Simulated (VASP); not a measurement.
Write the native input for VASP 6.6.1 that does the following.

| Item | Value |
| --- | --- |
| Task | relaxation of cell and atoms |
| Functional | LDA |
| Potentials or basis | VASP PAW LDA potentials, release 64 (K_sv) |
| Cutoff | 500 eV |
| k mesh | 9 × 9 × 9 |
| Occupations | fermi-dirac, width 0.15 eV |
| Spin | no spin polarisation |
| Target pressure | -2 GPa |
| Dipole correction | no |
| Further INCAR settings | ALGO = Normal; EDIFF = 1e-07; IBRION = 2; EDIFFG = -0.01; NSW = 80; ISIF = 3 |

The structure of K lies in POSCAR:

```
K
1.0
    0.0000000000      2.5240000000      2.5240000000
    2.5240000000      0.0000000000      2.5240000000
    2.5240000000      2.5240000000      0.0000000000
K
1
Direct
    0.0000000000      0.0000000000      0.0000000000
```

This isn't the form of K at room conditions, which is bcc.

The input as run:

INCAR

```
SYSTEM = K
ALGO = Normal ; EDIFF = 1E-7
EDIFFG = -0.01 ; ENCUT = 500
GGA_COMPAT = .False. ; IBRION = 2
ISIF = 3 ; ISMEAR = -1
LASPH = .True. ; LCHARG = .False.
LREAL = .False. ; LWAVE = .False.
NELM = 120 ; NELMIN = 4
NSW = 80 ; PREC = Accurate
PSTRESS = -20.0 ; SIGMA = 0.15
```

KPOINTS

```
k-points
0
Gamma
  9 9 9
  0 0 0
```

Potentials or basis: VASP PAW LDA potentials, release 64 (K_sv).

Command:

```bash
$ cat potpaw_LDA.64/K_sv/POTCAR > POTCAR
$ mpirun -np 1 vasp_std > vasp.out
```

It gave:

* Relaxed volume: 146.50 Å³/atom
* Relaxed cell: a = 5.917 Å, b = 5.917 Å, c = 5.917 Å, α = 60.00°, β = 60.00°, γ = 60.00°
* Space group after relaxing (to 0.1 Å): Fm-3m (No. 225)
* Energy change on relaxing (the run minimises the enthalpy): -102.4 meV/atom
* Ionic steps: 11
* Pressure after relaxing: -2.0 GPa
* Band gap on the k mesh: zero (an odd number of electrons rules out a gap without spin polarisation)

Caveat: the cell is relaxed towards a set pressure, so the run minimises the enthalpy, not the energy; the volume moved by over 15 % at a fixed basis, so the end points are rough.

It took 94 s on 1 thread of AMD EPYC 7R43 64-Core Processor (Zen 3), on a shared host, peak memory 0.11 GiB.
